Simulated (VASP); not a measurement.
Input of a VASP 6.6.1 run:

Contents of INCAR:

```
SYSTEM = Al3Fe
PREC     = Accurate       ! precision mode
ENCUT    = 520            ! plane-wave cutoff, eV
EDIFF    = 1E-6           ! SCF threshold, eV
ISMEAR   = 0              ! smearing method
SIGMA    = 0.1            ! smearing width, eV
LREAL    = .False.        ! projectors in reciprocal space
LASPH    = .True.         ! aspherical terms in the spheres
NELM     = 150            ! most SCF steps
ALGO     = Normal         ! electronic algorithm
ISIF     = 2              ! what is computed and relaxed
LWAVE    = .False.        ! write WAVECAR
LCHARG   = .False.        ! write CHGCAR
ISPIN    = 2              ! spin polarisation
MAGMOM   = 0 0 0 4        ! initial moments
LORBIT   = 11             ! projections on sites
LMAXMIX  = 4              ! l up to which the mixer works
GGA      = PE             ! functional
NBANDS   = 20             ! bands
```

KPOINTS

```
Automatic mesh
0
Gamma
  6 6 4
  0 0 0
```

POSCAR

```
Al3Fe
1.0
    3.4462597900      0.0000000000      0.0000000000
   -1.7231299000      2.9845485300      0.0000000000
    0.0000000000      0.0000000000      6.4800892500
Al Fe
3 1
Direct
    0.0000000000      0.0000000000      0.0000000000
    0.0000000000      0.0000000000      0.7651648700
    0.0000000000      0.0000000000      0.2348351300
    0.0000000000      0.0000000000      0.5000000000
```

Potentials or basis: VASP PAW PBE potentials, release 64 (Al, Fe).

Run with:

```console
$ cat potpaw_PBE.64/Al/POTCAR potpaw_PBE.64/Fe/POTCAR > POTCAR
$ mpirun -np 1 vasp_std > vasp.out
```

Task: What does it give for the site moments?

Result: Al -0.00, -0.02 (each value once); Fe +1.54 μB.

Task: Estimate the net moment.

Result: 1.42 μB per cell.

Task: Predict the pressure.

Result: 105.8 GPa.

Task: Estimate the largest force.

Result: 21.282 eV/Å.

Forces on the atoms (eV/Å):
```
Al    0.000   0.000   0.000
Al    0.000   0.000 -21.282
Al    0.000   0.000  21.282
Fe    0.000   0.000   0.000
```

Caveat: atoms lie so close that the PAW spheres overlap strongly, which falsifies energies and pressures; the cell stands under pressure; forces of over 1 eV/Å act on the atoms, so gaps and moduli don't describe the material at rest.

Run time: the PBE single point behind this (4 atoms in its input) took 48 s of wall time on one MPI rank of AMD EPYC 7R13 (Zen 3). The host was shared with other jobs, which can slow a run.
